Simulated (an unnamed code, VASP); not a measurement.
V in VASP and in the unnamed code

```
V
1.0
    -1.47959    1.47959    1.47959
     1.47959   -1.47959    1.47959
     1.47959    1.47959   -1.47959
V
1
Cartesian
  0.0000 0.0000 0.0000
```

Alike in both runs: functional PBEsol; k mesh 20 × 20 × 20; occupations gaussian, width 0.1 eV; no spin polarisation.

The unnamed code relaxed the structure, and its values are those at the end. VASP's run is a single point on that final structure, the one shown.

|  | VASP | unnamed code |
| --- | --- | --- |
| version | VASP 6.6.1 | unnamed code |
| potentials or method | VASP PAW PBE potentials, release 64 (V_sv) | scalar-relativistic, plane waves, PAW |
| plane-wave cutoff (eV) | 500 | 420 |
| valence electrons in the cell | 13 | 13 |

|  | VASP | unnamed code | unnamed code less VASP |
| --- | --- | --- | --- |
| gap on the k mesh at the Fermi level (eV) | none | none | - |
| pressure (GPa) | 0.0 | 0.0 | -0.02 |

VASP's potentials were made for PBE, not for PBEsol, and the unnamed code warns of the same on its side. A gap of «none» marks a metal or a gap that the smearing closes. The functional is the same, so the differences come from potentials, cutoffs and numerics.

Time and hardware:

- unnamed code: 2.7 s of wall time on 4 threads of an AMD EPYC 7R43 (Zen 3), started by `dft run input.yaml --threads 4 --pin off --max-ram 10240MiB --backend cpu --events-out ev --progress --plain --runs-dir out`.

Each time is that of a single run on a host shared with other jobs, which can slow it. The unnamed code's time covers its whole relaxation, of 4 steps. The unnamed code was a development build.
